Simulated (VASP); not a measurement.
# Au (Fm-3m) in VASP: single point with r2SCAN

Aim: the single point of Au with r2SCAN.

Program: VASP 6.6.1. These are calculated values, not measurements. Logs are shortened: lines on timing, memory, paths and dates and some standing lists are left out, and cuts for length are marked.

**1. The cell of the first run**

The structure is cubic, space group Fm-3m (No. 225). Conventional cell: a = 3.991 Å, b = 3.991 Å, c = 3.991 Å, α = 90.00°, β = 90.00°, γ = 90.00°. Au (site symmetry m-3m) has 12 Au at 2.82 Å within 3.7 Å.

**2. Single point, r2SCAN**

File POSCAR:

```
Au
1.0
    0.0000000000      1.9956010000      1.9956010000
    1.9956010000      0.0000000000      1.9956010000
    1.9956010000      1.9956010000      0.0000000000
Au
1
Direct
    0.0000000000      0.0000000000      0.0000000000
```

File INCAR.step1:

```
  PREC = Accurate
  ENCUT = 550
  ISMEAR = -1
  SIGMA = 0.1
  LREAL = F
  LASPH = T
  NELM = 120
  NBANDS = 12
  GGA = PE
  ALGO = Normal
  EDIFF = 1E-5
  LWAVE = T
  LCHARG = F
  GGA_COMPAT = F
```

File INCAR.step2:

```
  PREC = Accurate
  ENCUT = 550
  EDIFF = 1E-6
  ISMEAR = -1
  SIGMA = 0.1
  LREAL = F
  LASPH = T
  NELM = 120
  ALGO = Normal
  ISIF = 2
  LWAVE = F
  LCHARG = F
  METAGGA = R2SCAN
  LMIXTAU = T
  NBANDS = 12
  ISTART = 1
  GGA_COMPAT = F
```

File KPOINTS:

```
Automatic mesh
0
Gamma
  14 14 14
```

Potentials or basis: VASP PAW PBE potentials, release 64 (Au).

Started as:

```sh
$ cat potpaw_PBE.64/Au/POTCAR > POTCAR
$ cp INCAR.step1 INCAR
$ mpirun -np 1 vasp_std > vasp.out
$ cp INCAR.step2 INCAR
$ mpirun -np 1 vasp_std > vasp.out
```

OUTCAR:

```text
PREC = Accurate
   ENCUT = 550
   EDIFF = 1E-6
   ISMEAR = -1
   LREAL = F
   LASPH = T
   NELM = 120
   ISIF = 2
   METAGGA = R2SCAN
   ISTART = 1

 ion  position               nearest neighbor table
   1  0.000  0.000  0.000-

  LATTYP: Found a face centered cubic cell.
 ALAT       =     3.9912020000

  Lattice vectors:

 A1 = (   0.0000000000,   1.9956010000,   1.9956010000)
 A2 = (   1.9956010000,   0.0000000000,   1.9956010000)
 A3 = (   1.9956010000,   1.9956010000,   0.0000000000)

Analysis of symmetry for initial positions (statically):
=====================================================================
 Subroutine PRICEL returns:
 Original cell was already a primitive cell.

 Routine SETGRP: Setting up the symmetry group for a
 face centered cubic supercell.

 Subroutine GETGRP returns: Found 48 space group operations
 (whereof 48 operations were pure point group operations)
 out of a pool of 48 trial point group operations.

The static configuration has the point symmetry O_h .

Analysis of symmetry for dynamics (positions and initial velocities):
=====================================================================
 Subroutine PRICEL returns:
 Original cell was already a primitive cell.

 Routine SETGRP: Setting up the symmetry group for a
 face centered cubic supercell.

 Subroutine GETGRP returns: Found 48 space group operations
 (whereof 48 operations were pure point group operations)
 out of a pool of 48 trial point group operations.

The dynamic configuration has the point symmetry O_h .

 Subroutine INISYM returns: Found 48 space group operations
 (whereof 48 operations are pure point group operations),
 and found     1 'primitive' translations

----------------------------------------------------------------------------------------

                                     Primitive cell

  volume of cell :      15.8947

  direct lattice vectors                    reciprocal lattice vectors
     0.000000000  1.995601000  1.995601000    -0.250551087  0.250551087  0.250551087
     1.995601000  0.000000000  1.995601000     0.250551087 -0.250551087  0.250551087
     1.995601000  1.995601000  0.000000000     0.250551087  0.250551087 -0.250551087

  length of vectors
     2.822205999  2.822205999  2.822205999     0.433967213  0.433967213  0.433967213

  position of ions in fractional coordinates (direct lattice)
     0.000000000  0.000000000  0.000000000

  ion indices of the primitive-cell ions
   primitive index   ion index
                 1           1

----------------------------------------------------------------------------------------

 KPOINTS: Automatic mesh

Automatic generation of k-mesh.
 Grid dimensions read from file:
 generate k-points for:   14   14   14

 Generating k-lattice:

  Cartesian coordinates                     Fractional coordinates (reciprocal lattice)
    -0.017896506  0.017896506  0.017896506     0.071428571  0.000000000  0.000000000
     0.017896506 -0.017896506  0.017896506     0.000000000  0.071428571  0.000000000
     0.017896506  0.017896506 -0.017896506     0.000000000  0.000000000  0.071428571

  Length of vectors
     0.030997658  0.030997658  0.030997658

  Shift w.r.t. Gamma in fractional coordinates (k-lattice)
     0.000000000  0.000000000  0.000000000

 Subroutine IBZKPT returns following result:
 ===========================================

 Found    104 irreducible k-points:

 Following reciprocal coordinates:
            Coordinates               Weight
  0.000000  0.000000  0.000000      1.000000
  0.071429  0.000000  0.000000      8.000000
  0.142857  0.000000  0.000000      8.000000
  0.214286  0.000000  0.000000      8.000000
  0.285714  0.000000  0.000000      8.000000
  0.357143  0.000000  0.000000      8.000000
[... 16 lines left out ...]
  0.214286  0.142857  0.000000     24.000000
  0.285714  0.142857  0.000000     24.000000
 [... further k-points ...]
   k-points           NKPTS =    104   k-points in BZ     NKDIM =    104   number of bands    NBANDS=     12
   number of dos      NEDOS =    301   number of ions     NIONS =      1
   total plane-waves  NPLWV =  13824
   dimension x,y,z NGX =    24 NGY =   24 NGZ =   24
   dimension x,y,z NGXF=    48 NGYF=   48 NGZF=   48
   ions per type =               1
   NGX,Y,Z   is equivalent  to a cutoff of  14.14, 14.14, 14.14 a.u.
   NGXF,Y,Z  is equivalent  to a cutoff of  28.28, 28.28, 28.28 a.u.
 SYSTEM =  unknown system
   PREC   = accura    normal or accurate (medium, high low for compatibility)
   ISTART =      1    job   : 0-new  1-cont  2-samecut
   ICHARG =      0    charge: 1-file 2-atom 10-const
   ISPIN  =      1    spin polarized calculation?
   LNONCOLLINEAR =      F non collinear calculations
   LSORBIT =      F    spin-orbit coupling
   LASPH  =      T    aspherical Exc in radial PAW
   ENCUT  =  550.0 eV  40.42 Ry    6.36 a.u.   5.40  5.40  5.40*2*pi/ulx,y,z
   NELM   =    120;   NELMIN=  2; NELMDL=  0     # of ELM steps
   EDIFF  = 0.1E-05   stopping-criterion for ELM
   LREAL  =      F    real-space projection
[... 7 lines left out ...]
   TEBEG  =    0.0;   TEEND  =   0.0 temperature during run
   PSTRESS=    0.0 pullay stress
   NELECT =      11.0000    total number of electrons
   NUPDOWN=      -1.0000    fix difference up-down
   EMIN   =  10.00;   EMAX   =-10.00  energy-range for DOS
   EFERMI =   0.00;   METHOD = LEGACY
   ISMEAR =    -1;   SIGMA  =   0.10  broadening in eV -4-tet -1-fermi 0-gaus
   EFERMI_NEDOS =   21; number of points for ismear=-14 and -15
   IALGO  =     38    algorithm
   IMIX   =      4    mixing-type and parameters
     AMIX     =   0.40;   BMIX     =  1.00
     AMIX_MAG =   1.60;   BMIX_MAG =  1.00
  volume/ion in A,a.u.               =      15.89       107.26
  Fermi-wavevector in a.u.,A,eV,Ry     =   1.448067  2.736450 28.530033  2.096898
  Thomas-Fermi vector in A             =   2.565950
   LORBIT       =      0    0 simple, 1 ext, 2 COOP (PROOUT), +10 PAW based schemes
   METAGGA = R2SCAN    functional components
   LHFCALC =     F    Hartree Fock is set to
   AEXX    =    0.0000 exact exchange contribution
   IVDW    =     0    specifies the selected vdW correction
   LEPSILON=     F    determine dielectric tensor
   LRPA    =     F    only Hartree local field effects (RPA)
 non-spin polarized calculation
  energy-cutoff  :      550.00
  volume of cell :       15.89
 maximum number of plane-waves:       487
 NGX is ok and might be reduce to    24

 number of electron      11.0000002 magnetization

 Free energy of the ion-electron system (eV)
  ---------------------------------------------------
  ext. energy  EPLUGINS =         0.00000000
  ---------------------------------------------------
  free energy    TOTEN  =       -50.49881876 eV

  energy without entropy =      -50.48943224  energy(sigma->0) =      -50.49412550

 E-fermi :  10.5445     XC(G=0): -14.1320

 val. band max:       10.4485830828   @ k =   0.5000   0.2857   0.1429
 cond. band min:      10.6090271374   @ k =   0.5000   0.3571   0.1429
 fundamental gap:      0.1604440546
 Fermi energy:        10.5445463134

 k-point     1 :       0.0000    0.0000    0.0000
  band No.  band energies     occupation
      1      -0.3614      2.00000
      2       5.1737      2.00000
      3       5.1737      2.00000
      4       5.1737      2.00000
      5       6.9108      2.00000
      6       6.9108      2.00000
      7      25.7292      0.00000
      8      30.2664      0.00000
      9      30.2664      0.00000
     10      30.2664      0.00000
     11      35.8083      0.00000
     12      41.0903      0.00000

 k-point     2 :       0.0714    0.0000    0.0000
  band No.  band energies     occupation
      1      -0.1645      2.00000
      2       5.1065      2.00000
      3       5.2436      2.00000
      4       5.2436      2.00000
      5       6.8787      2.00000
      6       6.8787      2.00000
      7      25.9769      0.00000
      8      29.1494      0.00000
      9      30.5194      0.00000
     10      30.5194      0.00000
     11      36.7346      0.00000
     12      39.1653      0.00000

 k-point     3 :       0.1429    0.0000    0.0000
  band No.  band energies     occupation
      1       0.3949      2.00000
      2       4.9606      2.00000
      3       5.4047      2.00000
      4       5.4047      2.00000
      5       6.8377      2.00000
      6       6.8377      2.00000
      7      26.3575      0.00000
      8      27.1566      0.00000
      9      31.2163      0.00000
     10      31.2163      0.00000
     11      35.4318      0.00000
     12      37.9384      0.00000
[... 286 lines left out ...]
 k-point    23 :       0.2143    0.1429    0.0000
  band No.  band energies     occupation
      1       1.2809      2.00000
      2       4.4274      2.00000
      3       5.7617      2.00000
      4       5.8843      2.00000
      5       6.3635      2.00000
      6       7.2869      2.00000
      7      26.4602      0.00000
      8      27.7060      0.00000
      9      28.9095      0.00000
     10      30.0459      0.00000
     11      33.8855      0.00000
     12      36.8831      0.00000

 k-point    24 :       0.2857    0.1429    0.0000
  band No.  band energies     occupation
      1       2.0585      2.00000
      2       4.3445      2.00000
      3       5.4890      2.00000
      4       5.9662      2.00000
      5       6.9783      2.00000
      6       7.5729      2.00000
      7      23.6497      0.00000
      8      27.7088      0.00000
      9      28.3386      0.00000
     10      30.3043      0.00000
     11      33.5740      0.00000
     12      36.6313      0.00000

 [... further k-points ...]

------------------------ aborting loop because EDIFF is reached ----------------------------------------

  FORCE on cell =-STRESS in cart. coord.  units (eV):
  Direction    XX          YY          ZZ          XY          YZ          ZX
  --------------------------------------------------------------------------------------
  -------------------------------------------------------------------------------------
  Total        2.0711665      2.0711665      2.0711665     -0.0000000      0.0000000      0.0000000
  in kB      208.7730608    208.7730608    208.7730608     -0.0000000      0.0000000      0.0000000
  external PRESSURE =     208.7730608 kB  Pullay stress =       0.0000000 kB

 VOLUME and BASIS-vectors are now :
 -----------------------------------------------------------------------------
  energy-cutoff  :      550.00
  volume of cell :       15.89
      direct lattice vectors                 reciprocal lattice vectors
     0.000000000  1.995601000  1.995601000    -0.250551087  0.250551087  0.250551087
     1.995601000  0.000000000  1.995601000     0.250551087 -0.250551087  0.250551087
     1.995601000  1.995601000  0.000000000     0.250551087  0.250551087 -0.250551087

 POSITION                                       TOTAL-FORCE (eV/Angst)
 -----------------------------------------------------------------------------------
      0.00000      0.00000      0.00000         0.000000      0.000000      0.000000
 -----------------------------------------------------------------------------------
    total drift:                               -0.000000      0.000000     -0.000000

  FREE ENERGIE OF THE ION-ELECTRON SYSTEM (eV)
  ---------------------------------------------------
  free  energy   TOTEN  =       -50.4988187569 eV

  energy  without entropy=      -50.4894322387  energy(sigma->0) =      -50.49412550
```

It took 62 s on 1 thread of Intel Xeon (Emerald Rapids), shared host; peak memory 0.16 GiB.

Results:

```
Free energy            : -50.4988 eV
Pressure               : 20.9 GPa
Band gap on the k mesh : zero (an odd number of electrons rules out a gap without spin polarisation)
```

Caveat: the cell stands under pressure; the PAW data sets were made with another functional, which shifts forces and pressure a little; spin-orbit coupling is left out, which moves the levels of the heavy elements.

The gap in the log of VASP goes by the Fermi energy; the results here count the filled bands.